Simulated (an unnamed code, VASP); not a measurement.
Two plane-wave programs on CsTa

```
CELL_PARAMETERS angstrom
1.59613 0.92153 6.73664
-1.59613 0.92153 6.73664
0.00000 -1.84305 6.73664
ATOMIC_POSITIONS crystal
Cs 0.00000 0.00000 0.00000
Ta 0.50000 0.50000 0.50000
```

Alike in both runs: functional PBE; k mesh 18 × 18 × 18; occupations gaussian, width 0.1 eV; no spin polarisation.

The unnamed code relaxed the structure, and its values are those at the end. VASP's run is a single point on that final structure, the one shown.

```csv
,VASP,unnamed code
version,VASP 6.6.1,unnamed code
potentials or method,"VASP PAW PBE potentials, release 64 (Cs_sv, Ta_pv)","scalar-relativistic, plane waves, PAW"
plane-wave cutoff (eV),520,420
valence electrons in the cell,20,22
```

|  | VASP | unnamed code | unnamed code less VASP |
| --- | --- | --- | --- |
| gap on the k mesh at the Fermi level (eV) | none | none | - |
| pressure (GPa) | 0.4 | 0.0 | -0.37 |

A gap of «none» marks a metal or a gap that the smearing closes. VASP's potentials hold 20 valence electrons a cell and the unnamed code's 22, so a difference there can come from the potentials and not from the codes.

Spin-orbit coupling is off throughout.

Cost of the runs:

- unnamed code: 5.4 min of wall time on 1 thread of an Arm Neoverse V1, started by `dft run input.yaml --threads 1 --pin off --max-ram 2560MiB --backend cpu --events-out ev --progress --plain --runs-dir out`.

Each run was timed once on a host shared with other jobs, which can slow it. The unnamed code's time covers its whole relaxation, of 10 steps. The unnamed code was a development build.
